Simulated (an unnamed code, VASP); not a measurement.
# Two plane-wave programs on CaF2

File INCAR:

```
SYSTEM = CaF2
PREC = Accurate
ENCUT = 520
EDIFF = 1E-7
ISMEAR = 0
SIGMA = 0.02
LREAL = .FALSE.
LASPH = .TRUE.
NELM = 120
ALGO = Normal
ISIF = 2
LWAVE = .FALSE.
LCHARG = .FALSE.
LDIPOL = .TRUE.
IDIPOL = 3
DIPOL = 0.5 0.5 0.500
GGA = PE
IVDW = 12
IBRION = 2
NSW = 60
EDIFFG = -0.01
GGA_COMPAT = .FALSE.
NELMIN = 4
NELMDL = -8
```

The input KPOINTS:

```
Automatic mesh
0
G
  12 12 1
  0 0 0
```

Contents of POSCAR:

```
CaF2
1.0
    3.5487071414      0.0000000000      0.0000000000
   -1.7743535707      3.0732705351      0.0000000000
    0.0000000000      0.0000000000     32.0000000000
Ca F
1 2
Direct
    0.0000000000      0.0000000000      0.5000000000
    0.3333333333      0.6666666667      0.5376078387
    0.3333333333      0.6666666667      0.4623921613
```

Input for the unnamed code:

```yaml
crystal:
  lattice:
    - [3.5487071414, 0.0, 0.0]
    - [-1.7743535707, 3.0732705351, 0.0]
    - [0.0, 0.0, 32.0]
  atoms:
    - { symbol: Ca, position: [0.0, 0.0, 0.5] }
    - { symbol: F, position: [0.3333333333, 0.6666666667, 0.5376078387] }
    - { symbol: F, position: [0.3333333333, 0.6666666667, 0.4623921613] }
  periodic: [true, true, false]
basis:
  ecutwfc: 420
kpoints:
  mp_grid: { grid: [12, 12, 1] }
  band_path:
    path:
      - [0, 0, 0]
      - [0.5, 0, 0]
      - [0.3333333333333, 0.3333333333333, 0]
      - [0, 0, 0]
    npoints: 8
hamiltonian:
  xc: pbe
  dispersion: d3bj
scf:
  occupations: { method: gaussian, width: 0.02 }
output:
  forces: true
  stress: true
  eigenvalues: true
  write_density: true
  write_potential: true
  elf: true
  volumetric_format: npy
relax:
  adjacent_minimum: "off"
  f_tol: 0.01
  max_steps: 40
```

Change from the starting cell: biaxial strain +0.040, atoms relaxed.

Alike in both runs: task relaxation of the atoms; functional PBE; dispersion D3(BJ); k mesh 12 × 12 × 1; occupations gaussian, width 0.02 eV; no spin polarisation.

|  | VASP | unnamed code |
| --- | --- | --- |
| version | VASP 6.6.1 | unnamed code |
| potentials or method | VASP PAW PBE potentials, release 64 (Ca_sv, F) | scalar-relativistic, plane waves, PAW |
| plane-wave cutoff (eV) | 520 | 420 |
| valence electrons in the cell | 24 | 24 |

|  | VASP | unnamed code | unnamed code less VASP |
| --- | --- | --- | --- |
| gap on the k mesh at the Fermi level, each at its own relaxed structure (eV) | 5.75 | 5.77 | +0.014 |

The unnamed code's warnings: stress scf threshold loose, xc potential rough in thin density.

Time and hardware:

|  | unnamed code | VASP |
| --- | --- | --- |
| wall time | 30 s | not given |
| run on | 1 thread | 1 core |
| processor | Intel Xeon 6975P-C (Granite Rapids) | Intel Xeon 8259CL |
| launch command | `dft run input.yaml --threads 1 --pin off --max-ram 2560MiB --backend cpu --events-out ev --progress --plain --runs-dir out` | `mpirun -np 1 vasp_std > vasp.out` |

Each run was timed once on a host shared with other jobs, which can slow it. The unnamed code's time covers its whole relaxation, of 4 steps. The unnamed code was a development build.
